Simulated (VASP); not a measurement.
# Mg (P6/mmm) in VASP: single point with LDA

Aim: the single point of Mg with LDA.

Everything below comes from runs of VASP 6.6.1. Logs are shortened: lines on timing, memory, paths and dates and some standing lists are left out, and cuts for length are marked.

### 1 The cell of the first run

Symmetry: P6/mmm, No. 191, hexagonal system. Conventional cell: a = 3.473 Å, b = 3.473 Å, c = 4.628 Å, α = 90.00°, β = 90.00°, γ = 120.00°. Mg (site symmetry 6/mmm) has 8 Mg at 3.47 to 4.63 Å within 4.7 Å.

This isn't the form of Mg at room conditions, which is hcp.

### 2 Single point, LDA

The input, INCAR:

```
SYSTEM = Mg
PREC = Accurate ; ENCUT = 600
EDIFF = 1E-6 ; ISMEAR = -1
SIGMA = 0.05 ; LREAL = .FALSE.
LASPH = .TRUE. ; NELM = 120
ALGO = Normal ; ISIF = 2
LWAVE = .FALSE. ; LCHARG = .TRUE.
LELF = .TRUE. ; LVHAR = .TRUE.
NBANDS = 7 ; GGA_COMPAT = .FALSE.
```

The input, KPOINTS:

```
Automatic mesh
0
G
  10 10 6
  0 0 0
```

The input, POSCAR:

```
Mg
1.0
    3.4729900000      0.0000000000      0.0000000000
   -1.7364950000      3.0076980000      0.0000000000
    0.0000000000      0.0000000000      4.6284270000
Mg
1
Direct
    0.0000000000      0.0000000000      0.0000000000
```

Potentials or basis: VASP PAW LDA potentials, release 64 (Mg).

Run with:

```console
$ cat potpaw_LDA.64/Mg/POTCAR > POTCAR
$ mpirun -np 1 vasp_std > vasp.out
```

OUTCAR:

```text
SYSTEM = Mg
   PREC = Accurate
   ENCUT = 600
   EDIFF = 1E-6
   ISMEAR = -1
   LREAL = .FALSE.
   LASPH = .TRUE.
   NELM = 120
   ISIF = 2

 ion  position               nearest neighbor table
   1  0.000  0.000  0.000-

  LATTYP: Found a hexagonal cell.
 ALAT       =     3.4729900000
 C/A-ratio  =     1.3326922911

  Lattice vectors:

 A1 = (   3.4729900000,   0.0000000000,   0.0000000000)
 A2 = (  -1.7364950000,   3.0076980000,   0.0000000000)
 A3 = (   0.0000000000,   0.0000000000,   4.6284270000)

Analysis of symmetry for initial positions (statically):
=====================================================================
 Subroutine PRICEL returns:
 Original cell was already a primitive cell.

 Routine SETGRP: Setting up the symmetry group for a
 hexagonal supercell.

 Subroutine GETGRP returns: Found 24 space group operations
 (whereof 24 operations were pure point group operations)
 out of a pool of 24 trial point group operations.

The static configuration has the point symmetry D_6h.

Analysis of symmetry for dynamics (positions and initial velocities):
=====================================================================
 Subroutine PRICEL returns:
 Original cell was already a primitive cell.

 Routine SETGRP: Setting up the symmetry group for a
 hexagonal supercell.

 Subroutine GETGRP returns: Found 24 space group operations
 (whereof 24 operations were pure point group operations)
 out of a pool of 24 trial point group operations.

The dynamic configuration has the point symmetry D_6h.

 Subroutine INISYM returns: Found 24 space group operations
 (whereof 24 operations are pure point group operations),
 and found     1 'primitive' translations

----------------------------------------------------------------------------------------

                                     Primitive cell

  volume of cell :      48.3472

  direct lattice vectors                    reciprocal lattice vectors
     3.472990000  0.000000000  0.000000000     0.287936332  0.166240095  0.000000000
    -1.736495000  3.007698000  0.000000000     0.000000000  0.332480189  0.000000000
     0.000000000  0.000000000  4.628427000     0.000000000  0.000000000  0.216056124

  length of vectors
     3.472990000  3.472990375  4.628427000     0.332480225  0.332480189  0.216056124

  position of ions in fractional coordinates (direct lattice)
     0.000000000  0.000000000  0.000000000

  ion indices of the primitive-cell ions
   primitive index   ion index
                 1           1

----------------------------------------------------------------------------------------

 KPOINTS: Automatic mesh

Automatic generation of k-mesh.
 Grid dimensions read from file:
 generate k-points for:   10   10    6

 Generating k-lattice:

  Cartesian coordinates                     Fractional coordinates (reciprocal lattice)
     0.028793633  0.016624009  0.000000000     0.100000000 -0.000000000  0.000000000
     0.000000000  0.033248019  0.000000000     0.000000000  0.100000000  0.000000000
     0.000000000  0.000000000  0.036009354     0.000000000  0.000000000  0.166666667

  Length of vectors
     0.033248023  0.033248019  0.036009354

  Shift w.r.t. Gamma in fractional coordinates (k-lattice)
     0.000000000  0.000000000  0.000000000

 Subroutine IBZKPT returns following result:
 ===========================================

 Found     56 irreducible k-points:

 Following reciprocal coordinates:
            Coordinates               Weight
  0.000000  0.000000  0.000000      1.000000
  0.100000  0.000000  0.000000      6.000000
  0.200000  0.000000  0.000000      6.000000
  0.300000  0.000000  0.000000      6.000000
  0.400000 -0.000000  0.000000      6.000000
  0.500000  0.000000  0.000000      3.000000
[... 16 lines left out ...]
  0.300000  0.100000  0.166667     24.000000
  0.400000  0.100000  0.166667     24.000000
 [... further k-points ...]
   k-points           NKPTS =     56   k-points in BZ     NKDIM =     56   number of bands    NBANDS=      7
   number of dos      NEDOS =    301   number of ions     NIONS =      1
   total plane-waves  NPLWV =  31360
   dimension x,y,z NGX =    28 NGY =   28 NGZ =   40
   dimension x,y,z NGXF=    56 NGYF=   56 NGZF=   80
   ions per type =               1
   NGX,Y,Z   is equivalent  to a cutoff of  13.40, 13.40, 14.37 a.u.
   NGXF,Y,Z  is equivalent  to a cutoff of  26.81, 26.81, 28.73 a.u.
 SYSTEM =  Mg
   PREC   = accura    normal or accurate (medium, high low for compatibility)
   ISTART =      0    job   : 0-new  1-cont  2-samecut
   ICHARG =      2    charge: 1-file 2-atom 10-const
   ISPIN  =      1    spin polarized calculation?
   LNONCOLLINEAR =      F non collinear calculations
   LSORBIT =      F    spin-orbit coupling
   LASPH  =      T    aspherical Exc in radial PAW
   ENCUT  =  600.0 eV  44.10 Ry    6.64 a.u.   6.94  6.94  9.24*2*pi/ulx,y,z
   NELM   =    120;   NELMIN=  2; NELMDL= -5     # of ELM steps
   EDIFF  = 0.1E-05   stopping-criterion for ELM
   LREAL  =      F    real-space projection
   EDIFFG = 0.1E-04   stopping-criterion for IOM
   NSW    =      0    number of steps for IOM
   IBRION =     -1    ionic relax: 0-MD 1-quasi-New 2-CG
   NFREE  =      0    steps in history (QN), initial steepest desc. (CG)
   ISIF   =      2    stress and relaxation
   ISYM   =      2    0-nonsym 1-usesym 2-fastsym
   POTIM  = 0.5000    time-step for ionic-motion
   TEBEG  =    0.0;   TEEND  =   0.0 temperature during run
   PSTRESS=    0.0 pullay stress
   NELECT =       2.0000    total number of electrons
   NUPDOWN=      -1.0000    fix difference up-down
   EMIN   =  10.00;   EMAX   =-10.00  energy-range for DOS
   EFERMI =   0.00;   METHOD = LEGACY
   ISMEAR =    -1;   SIGMA  =   0.05  broadening in eV -4-tet -1-fermi 0-gaus
   EFERMI_NEDOS =   21; number of points for ismear=-14 and -15
   IALGO  =     38    algorithm
   IMIX   =      4    mixing-type and parameters
     AMIX     =   0.40;   BMIX     =  1.00
     AMIX_MAG =   1.60;   BMIX_MAG =  1.00
  volume/ion in A,a.u.               =      48.35       326.26
  Fermi-wavevector in a.u.,A,eV,Ry     =   0.566189  1.069941  4.361613  0.320570
  Thomas-Fermi vector in A             =   1.604481
   LORBIT       =      0    0 simple, 1 ext, 2 COOP (PROOUT), +10 PAW based schemes
   GGA     = CA    functional components
   LHFCALC =     F    Hartree Fock is set to
   AEXX    =    0.0000 exact exchange contribution
   IVDW    =     0    specifies the selected vdW correction
   LEPSILON=     F    determine dielectric tensor
   LRPA    =     F    only Hartree local field effects (RPA)
 non-spin polarized calculation
  energy-cutoff  :      600.00
  volume of cell :       48.35
 maximum number of plane-waves:      1636
 NGX is ok and might be reduce to    28
   NGX = 13   NGY = 13   NGZ = 19

 number of electron       2.0000000 magnetization

 Free energy of the ion-electron system (eV)
  ---------------------------------------------------
  ext. energy  EPLUGINS =         0.00000000
  ---------------------------------------------------
  free energy    TOTEN  =        -0.99701874 eV

  energy without entropy =       -0.98878276  energy(sigma->0) =       -0.99290075

 E-fermi :  -0.3846     XC(G=0):  -6.3649

 val. band max:       -0.4189988925   @ k =   0.3000   0.3000   0.1667
 cond. band min:      -0.3822946183   @ k =   0.1000   0.1000   0.3333
 fundamental gap:      0.0367042741
 Fermi energy:        -0.3845716704

 k-point     1 :       0.0000    0.0000    0.0000
  band No.  band energies     occupation
      1      -4.9590      2.00000
      2       1.9152      0.00000
      3       3.2820      0.00000
      4       9.9544      0.00000
      5       9.9544      0.00000
      6      10.3818      0.00000
      7      10.3818      0.00000

 k-point     2 :       0.1000    0.0000    0.0000
  band No.  band energies     occupation
      1      -4.7929      2.00000
      2       2.0683      0.00000
      3       3.4342      0.00000
      4       7.8640      0.00000
      5       8.8498      0.00000
      6       9.9795      0.00000
      7      11.7763      0.00000

 k-point     3 :       0.2000    0.0000    0.0000
  band No.  band energies     occupation
      1      -4.2963      2.00000
      2       2.5266      0.00000
      3       3.8349      0.00000
      4       5.4140      0.00000
      5       7.8460      0.00000
      6       9.0043      0.00000
      7      11.6815      0.00000

 k-point     4 :       0.3000    0.0000    0.0000
  band No.  band energies     occupation
      1      -3.4730      2.00000
      2       2.8672      0.00000
      3       3.2861      0.00000
      4       4.8449      0.00000
      5       7.1273      0.00000
      6       8.2318      0.00000
      7       9.4922      0.00000

 k-point     5 :       0.4000   -0.0000    0.0000
  band No.  band energies     occupation
      1      -2.3300      2.00000
      2       0.8740      0.00000
      3       4.3255      0.00000
      4       5.8061      0.00000
      5       6.6963      0.00000
      6       7.5679      0.00000
      7       7.7494      0.00000
[... 161 lines left out ...]
 k-point    22 :       0.2000    0.1000    0.1667
  band No.  band energies     occupation
      1      -3.6630      2.00000
      2       1.6333      0.00000
      3       4.2765      0.00000
      4       5.6452      0.00000
      5       6.5023      0.00000
      6       9.4696      0.00000
      7      10.6071      0.00000

 k-point    23 :       0.3000    0.1000    0.1667
  band No.  band energies     occupation
      1      -2.6803      2.00000
      2       2.0459      0.00000
      3       2.6581      0.00000
      4       5.1811      0.00000
      5       7.0758      0.00000
      6       7.5693      0.00000
      7       9.9841      0.00000

 k-point    24 :       0.4000    0.1000    0.1667
  band No.  band energies     occupation
      1      -1.3831      2.00000
      2       0.2168      0.00001
      3       3.7677      0.00000
      4       4.9127      0.00000
      5       5.5829      0.00000
      6       8.3498      0.00000
      7       9.6388      0.00000

 [... further k-points ...]

------------------------ aborting loop because EDIFF is reached ----------------------------------------

  FORCE on cell =-STRESS in cart. coord.  units (eV):
  Direction    XX          YY          ZZ          XY          YZ          ZX
  --------------------------------------------------------------------------------------
  -------------------------------------------------------------------------------------
  Total       -1.5131170     -1.5131174     -0.6686751      0.0000000      0.0000000      0.0000000
  in kB      -50.1431834    -50.1431979    -22.1592248      0.0000000      0.0000000      0.0000000
  external PRESSURE =     -40.8152020 kB  Pullay stress =       0.0000000 kB

 VOLUME and BASIS-vectors are now :
 -----------------------------------------------------------------------------
  energy-cutoff  :      600.00
  volume of cell :       48.35
      direct lattice vectors                 reciprocal lattice vectors
     3.472990000  0.000000000  0.000000000     0.287936332  0.166240095  0.000000000
    -1.736495000  3.007698000  0.000000000     0.000000000  0.332480189  0.000000000
     0.000000000  0.000000000  4.628427000     0.000000000  0.000000000  0.216056124

 POSITION                                       TOTAL-FORCE (eV/Angst)
 -----------------------------------------------------------------------------------
      0.00000      0.00000      0.00000         0.000000      0.000000      0.000000
 -----------------------------------------------------------------------------------
    total drift:                               -0.000000     -0.000000     -0.000000

  FREE ENERGIE OF THE ION-ELECTRON SYSTEM (eV)
  ---------------------------------------------------
  free  energy   TOTEN  =        -0.9970187424 eV

  energy  without entropy=       -0.9887827605  energy(sigma->0) =       -0.99290075
```

It took 16 s on 1 thread of Intel Xeon Platinum 8375C at 2.90GHz (Ice Lake), shared host; peak memory 0.16 GiB.

Results:

| Property | Result |
| --- | --- |
| Free energy | -0.9970 eV |
| Pressure | -4.1 GPa |
| Band gap on the k mesh | zero (bands 1 and 2 overlap by 1.69 eV) |

Levels at points of the mesh, in eV from the Fermi level:
```csv
k point,band 1,band 2,band 3,band 4,band 5
"(0.00, 0.00, 0.00)",-4.57,2.30,3.67,10.34,10.34
"(0.50, 0.00, 0.00)",-0.54,-0.45,5.66,6.70,6.93
"(0.00, 0.00, 0.50)",-3.85,-1.07,10.40,10.81,10.81
"(0.50, 0.00, 0.50)",0.15,0.31,2.52,3.40,7.45
```

Caveat: the cell stands under tension.

The gap in the log of VASP goes by the Fermi energy; the results here count the filled bands.